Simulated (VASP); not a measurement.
# Ga2AsP (R3m) in VASP: single point with PBEsol

Aim: the single point of Ga2AsP with PBEsol.

Everything below comes from runs of VASP 6.6.1. Logs are shortened: lines on timing, memory, paths and dates and some standing lists are left out, and cuts for length are marked.

## 1. The cell of the first run

It takes space group R3m (No. 160, trigonal). The conventional cell has a = 3.960 Å, b = 3.960 Å, c = 19.402 Å, α = 90.00°, β = 90.00°, γ = 120.00°. Ga (site symmetry 3m) has 3 P at 2.43 Å and 1 As at 2.43 Å within 3.2 Å. Ga (site symmetry 3m) has 1 P at 2.43 Å and 3 As at 2.43 Å within 3.2 Å. P (site symmetry 3m) has 4 Ga at 2.43 Å within 3.2 Å. As (site symmetry 3m) has 4 Ga at 2.43 Å within 3.2 Å.

## 2. Single point, PBEsol

Contents of INCAR:

```
SYSTEM = Ga2AsP
ALGO = Normal
EDIFF = 1E-6
ENCUT = 500
GGA = PS
GGA_COMPAT = .False.
ISIF = 2
ISMEAR = 0
LASPH = .True.
LCHARG = .True.
LELF = .True.
LREAL = .False.
LVHAR = .True.
LWAVE = .False.
NBANDS = 26
NELM = 120
PREC = Accurate
SIGMA = 0.1
```

Contents of KPOINTS:

```
k-points
0
Gamma
  6 6 6
  0 0 0
```

Contents of POSCAR:

```
Ga2AsP
1.0
    0.0000000000     -2.8004517700     -2.8004517700
   -2.8004517700      0.0000000000     -2.8004517700
    2.8004517700      2.8004517700     -5.6009035400
Ga P As
2 1 1
Direct
    0.5000000000      0.5000000000      0.5000000000
    0.0000000000      0.0000000000      0.0000000000
    0.8750000000      0.8750000000      0.3750000000
    0.3750000000      0.3750000000      0.8750000000
```

Potentials or basis: VASP PAW PBE potentials, release 64 (Ga_d, P, As).

Run with:

```console
> cat potpaw_PBE.64/Ga_d/POTCAR potpaw_PBE.64/P/POTCAR potpaw_PBE.64/As/POTCAR > POTCAR
> mpirun -np 1 vasp_std > vasp.out
```

OUTCAR:

```text
SYSTEM = Ga2AsP
   EDIFF = 1E-6
   ENCUT = 500
   GGA = PS
   ISIF = 2
   ISMEAR = 0
   LASPH = .True.
   LREAL = .False.
   NELM = 120
   PREC = Accurate

 ion  position               nearest neighbor table
   1  0.500  0.500  0.500-   3 2.43   4 2.43   3 2.43   3 2.43
   2  0.000  0.000  0.000-   3 2.43   4 2.43   4 2.43   4 2.43
   3  0.875  0.875  0.375-   1 2.43   1 2.43   1 2.43   2 2.43
   4  0.375  0.375  0.875-   2 2.43   2 2.43   1 2.43   2 2.43

  LATTYP: Found a trigonal (rhomboedric) cell.
 ALAT       =     6.8596778858
 COS(alpha) =     0.8333333333

  Lattice vectors:

 A1 = (   2.8004517700,   5.6009035400,  -2.8004517700)
 A2 = (   5.6009035400,   2.8004517700,  -2.8004517700)
 A3 = (   2.8004517700,   2.8004517700,  -5.6009035400)

Analysis of symmetry for initial positions (statically):
=====================================================================
 Subroutine PRICEL returns:
 Original cell was already a primitive cell.

 Routine SETGRP: Setting up the symmetry group for a
 trigonal (rhombohedral) supercell.

 Subroutine GETGRP returns: Found  6 space group operations
 (whereof  6 operations were pure point group operations)
 out of a pool of 12 trial point group operations.

The static configuration has the point symmetry C_3v.

Analysis of symmetry for dynamics (positions and initial velocities):
=====================================================================
 Subroutine PRICEL returns:
 Original cell was already a primitive cell.

 Routine SETGRP: Setting up the symmetry group for a
 trigonal (rhombohedral) supercell.

 Subroutine GETGRP returns: Found  6 space group operations
 (whereof  6 operations were pure point group operations)
 out of a pool of 12 trial point group operations.

The dynamic configuration has the point symmetry C_3v.

 Subroutine INISYM returns: Found  6 space group operations
 (whereof  6 operations are pure point group operations),
 and found     1 'primitive' translations

----------------------------------------------------------------------------------------

                                     Primitive cell

  volume of cell :      87.8505

  direct lattice vectors                    reciprocal lattice vectors
     0.000000000 -2.800451770 -2.800451770     0.089271311 -0.267813932 -0.089271311
    -2.800451770  0.000000000 -2.800451770    -0.267813932  0.089271311 -0.089271311
     2.800451770  2.800451770 -5.600903540     0.089271311  0.089271311 -0.089271311

  length of vectors
     3.960436874  3.960436874  6.859677886     0.296079442  0.296079442  0.154622446

  position of ions in fractional coordinates (direct lattice)
     0.500000000  0.500000000  0.500000000
     0.000000000  0.000000000  0.000000000
     0.875000000  0.875000000  0.375000000
     0.375000000  0.375000000  0.875000000

  ion indices of the primitive-cell ions
   primitive index   ion index
                 1           1
                 2           2
                 3           3
                 4           4

----------------------------------------------------------------------------------------

 KPOINTS: k-points

Automatic generation of k-mesh.
 Grid dimensions read from file:
 generate k-points for:    6    6    6

 Generating k-lattice:

  Cartesian coordinates                     Fractional coordinates (reciprocal lattice)
     0.014878552 -0.044635655 -0.014878552     0.166666667  0.000000000 -0.000000000
    -0.044635655  0.014878552 -0.014878552     0.000000000  0.166666667 -0.000000000
     0.014878552  0.014878552 -0.014878552     0.000000000  0.000000000  0.166666667

  Length of vectors
     0.049346574  0.049346574  0.025770408

  Shift w.r.t. Gamma in fractional coordinates (k-lattice)
     0.000000000  0.000000000  0.000000000

 Subroutine IBZKPT returns following result:
 ===========================================

 Found     32 irreducible k-points:

 Following reciprocal coordinates:
            Coordinates               Weight
  0.000000  0.000000  0.000000      1.000000
  0.166667  0.000000 -0.000000      6.000000
  0.333333  0.000000 -0.000000      6.000000
  0.500000  0.000000  0.000000      3.000000
  0.166667  0.166667 -0.000000      6.000000
  0.333333  0.166667 -0.000000     12.000000
[... 16 lines left out ...]
 -0.166667  0.500000  0.166667     12.000000
 -0.333333 -0.333333  0.166667      6.000000
 [... further k-points ...]
   k-points           NKPTS =     32   k-points in BZ     NKDIM =     32   number of bands    NBANDS=     26
   number of dos      NEDOS =    301   number of ions     NIONS =      4
   total plane-waves  NPLWV =  45000
   dimension x,y,z NGX =    30 NGY =   30 NGZ =   50
   dimension x,y,z NGXF=    60 NGYF=   60 NGZF=  100
   ions per type =               2   1   1
   NGX,Y,Z   is equivalent  to a cutoff of  12.59, 12.59, 12.12 a.u.
   NGXF,Y,Z  is equivalent  to a cutoff of  25.19, 25.19, 24.24 a.u.
 SYSTEM =  Ga2AsP
   PREC   = accura    normal or accurate (medium, high low for compatibility)
   ISTART =      0    job   : 0-new  1-cont  2-samecut
   ICHARG =      2    charge: 1-file 2-atom 10-const
   ISPIN  =      1    spin polarized calculation?
   LNONCOLLINEAR =      F non collinear calculations
   LSORBIT =      F    spin-orbit coupling
   LASPH  =      T    aspherical Exc in radial PAW
   ENCUT  =  500.0 eV  36.75 Ry    6.06 a.u.   7.22  7.22 12.51*2*pi/ulx,y,z
   NELM   =    120;   NELMIN=  2; NELMDL= -5     # of ELM steps
   EDIFF  = 0.1E-05   stopping-criterion for ELM
   LREAL  =      F    real-space projection
   EDIFFG = 0.1E-04   stopping-criterion for IOM
   NSW    =      0    number of steps for IOM
   IBRION =     -1    ionic relax: 0-MD 1-quasi-New 2-CG
   NFREE  =      0    steps in history (QN), initial steepest desc. (CG)
   ISIF   =      2    stress and relaxation
   ISYM   =      2    0-nonsym 1-usesym 2-fastsym
   POTIM  = 0.5000    time-step for ionic-motion
   TEBEG  =    0.0;   TEEND  =   0.0 temperature during run
   PSTRESS=    0.0 pullay stress
   NELECT =      36.0000    total number of electrons
   NUPDOWN=      -1.0000    fix difference up-down
   EMIN   =  10.00;   EMAX   =-10.00  energy-range for DOS
   EFERMI =   0.00;   METHOD = LEGACY
   ISMEAR =     0;   SIGMA  =   0.10  broadening in eV -4-tet -1-fermi 0-gaus
   EFERMI_NEDOS =   21; number of points for ismear=-14 and -15
   IALGO  =     38    algorithm
   IMIX   =      4    mixing-type and parameters
     AMIX     =   0.40;   BMIX     =  1.00
     AMIX_MAG =   1.60;   BMIX_MAG =  1.00
  volume/ion in A,a.u.               =      21.96       148.21
  Fermi-wavevector in a.u.,A,eV,Ry     =   1.215983  2.297875 20.117780  1.478615
  Thomas-Fermi vector in A             =   2.351352
   LORBIT       =      0    0 simple, 1 ext, 2 COOP (PROOUT), +10 PAW based schemes
   GGA     = PS    functional components
   LHFCALC =     F    Hartree Fock is set to
   AEXX    =    0.0000 exact exchange contribution
   IVDW    =     0    specifies the selected vdW correction
   LEPSILON=     F    determine dielectric tensor
   LRPA    =     F    only Hartree local field effects (RPA)
 non-spin polarized calculation
 Gauss-broadening in eV      SIGMA  =   0.10
  energy-cutoff  :      500.00
  volume of cell :       87.85
 maximum number of plane-waves:      2250
 NGX is ok and might be reduce to    30
   NGX = 15   NGY = 15   NGZ = 25

 number of electron      36.0000019 magnetization

 Free energy of the ion-electron system (eV)
  ---------------------------------------------------
  ext. energy  EPLUGINS =         0.00000000
  ---------------------------------------------------
  free energy    TOTEN  =       -18.90895911 eV

  energy without entropy =      -18.90895911  energy(sigma->0) =      -18.90895911

 E-fermi :   4.3829     XC(G=0):  -9.7769

 val. band max:        3.9354078551   @ k =   0.0000   0.0000   0.0000
 cond. band min:       4.8023393049   @ k =   0.0000   0.0000   0.0000
 fundamental gap:      0.8669314497
 Fermi energy:         4.3828580157

 k-point     1 :       0.0000    0.0000    0.0000
  band No.  band energies     occupation
      1     -10.7851      2.00000
      2     -10.7249      2.00000
      3     -10.7249      2.00000
      4     -10.7030      2.00000
      5     -10.6663      2.00000
      6     -10.6663      2.00000
[... 18 lines left out ...]
     25       8.5568      0.00000
     26      11.6976      0.00000

 k-point     2 :       0.1667    0.0000   -0.0000
  band No.  band energies     occupation
      1     -10.7954      2.00000
      2     -10.7305      2.00000
      3     -10.7164      2.00000
      4     -10.6969      2.00000
      5     -10.6705      2.00000
      6     -10.6596      2.00000
[... 18 lines left out ...]
     25       9.4690      0.00000
     26      11.7975      0.00000

 k-point     3 :       0.3333    0.0000   -0.0000
  band No.  band energies     occupation
      1     -10.8196      2.00000
      2     -10.7457      2.00000
      3     -10.7001      2.00000
      4     -10.6838      2.00000
      5     -10.6713      2.00000
      6     -10.6478      2.00000
[... 18 lines left out ...]
     25      11.0855      0.00000
     26      11.4325      0.00000

 k-point     4 :       0.5000    0.0000    0.0000
  band No.  band energies     occupation
      1     -10.8322      2.00000
      2     -10.7541      2.00000
      3     -10.6924      2.00000
      4     -10.6769      2.00000
      5     -10.6710      2.00000
      6     -10.6491      2.00000
[... 18 lines left out ...]
     25      10.6608      0.00000
     26      10.9915      0.00000

 k-point     5 :       0.1667    0.1667   -0.0000
  band No.  band energies     occupation
      1     -10.7957      2.00000
      2     -10.7295      2.00000
      3     -10.7170      2.00000
      4     -10.6981      2.00000
      5     -10.6692      2.00000
      6     -10.6603      2.00000
[... 18 lines left out ...]
     25       9.6765      0.00000
     26      10.9393      0.00000

 k-point     6 :       0.3333    0.1667   -0.0000
  band No.  band energies     occupation
      1     -10.8129      2.00000
      2     -10.7417      2.00000
      3     -10.7058      2.00000
      4     -10.6874      2.00000
      5     -10.6690      2.00000
      6     -10.6526      2.00000
[... 427 lines left out ...]
 k-point    21 :       0.5000    0.5000    0.1667
  band No.  band energies     occupation
      1     -10.8380      2.00000
      2     -10.7556      2.00000
      3     -10.6964      2.00000
      4     -10.6857      2.00000
      5     -10.6583      2.00000
      6     -10.6500      2.00000
[... 18 lines left out ...]
     25      13.1322      0.00000
     26      13.4502      0.00000

 k-point    22 :      -0.3333    0.5000    0.1667
  band No.  band energies     occupation
      1     -10.8334      2.00000
      2     -10.7562      2.00000
      3     -10.6969      2.00000
      4     -10.6785      2.00000
      5     -10.6602      2.00000
      6     -10.6512      2.00000
[... 18 lines left out ...]
     25      11.5939      0.00000
     26      12.1866      0.00000

 k-point    23 :      -0.1667    0.5000    0.1667
  band No.  band energies     occupation
      1     -10.8314      2.00000
      2     -10.7555      2.00000
      3     -10.6960      2.00000
      4     -10.6764      2.00000
      5     -10.6636      2.00000
      6     -10.6509      2.00000
[... 18 lines left out ...]
     25      11.1294      0.00000
     26      12.1723      0.00000

 k-point    24 :      -0.3333   -0.3333    0.1667
  band No.  band energies     occupation
      1     -10.8242      2.00000
      2     -10.7494      2.00000
      3     -10.7020      2.00000
      4     -10.6872      2.00000
      5     -10.6588      2.00000
      6     -10.6514      2.00000
[... 18 lines left out ...]
     25      11.9274      0.00000
     26      12.2334      0.00000

 [... further k-points ...]
[... 5 lines left out ...]
  --------------------------------------------------------------------------------------
  -------------------------------------------------------------------------------------
  Total       -1.0257095     -1.0257095     -1.0257095     -0.0374735      0.0374735      0.0374735
  in kB      -18.7064194    -18.7064194    -18.7064194     -0.6834249      0.6834249      0.6834249
  external PRESSURE =     -18.7064194 kB  Pullay stress =       0.0000000 kB

 VOLUME and BASIS-vectors are now :
 -----------------------------------------------------------------------------
  energy-cutoff  :      500.00
  volume of cell :       87.85
      direct lattice vectors                 reciprocal lattice vectors
     0.000000000 -2.800451770 -2.800451770     0.089271311 -0.267813932 -0.089271311
    -2.800451770  0.000000000 -2.800451770    -0.267813932  0.089271311 -0.089271311
     2.800451770  2.800451770 -5.600903540     0.089271311  0.089271311 -0.089271311

 POSITION                                       TOTAL-FORCE (eV/Angst)
 -----------------------------------------------------------------------------------
      0.00000      0.00000     -5.60090        -0.349922     -0.349922      0.349922
      0.00000      0.00000      0.00000         0.345975      0.345975     -0.345975
     -1.40023     -1.40023     -7.00113        -0.023239     -0.023239      0.023239
      1.40023      1.40023     -7.00113         0.027186      0.027186     -0.027186
 -----------------------------------------------------------------------------------
    total drift:                                0.000099      0.000099     -0.000104

  FREE ENERGIE OF THE ION-ELECTRON SYSTEM (eV)
  ---------------------------------------------------
  free  energy   TOTEN  =       -18.9089591140 eV

  energy  without entropy=      -18.9089591140  energy(sigma->0) =      -18.90895911
```

Run time: 1.9 min. Hardware: 1 thread of Intel Xeon 8481C, shared host; peak memory 0.23 GiB.

What came out:

| Item | Value |
| --- | --- |
| Free energy | -18.9090 eV |
| Pressure | -1.9 GPa |
| Largest force | 0.606 eV/Å |
| Band gap on the k mesh | 0.87 eV |

Forces on the atoms (eV/Å):
```
Ga  -0.350 -0.350  0.350
Ga   0.346  0.346 -0.346
P   -0.023 -0.023  0.023
As   0.027  0.027 -0.027
```

Stress tensor (GPa, compression positive):
```
-1.87 -0.07  0.07
-0.07 -1.87  0.07
 0.07  0.07 -1.87
```

Caveat: the PAW data sets were made with another functional, which shifts forces and pressure a little. A k mesh can miss the band edges.
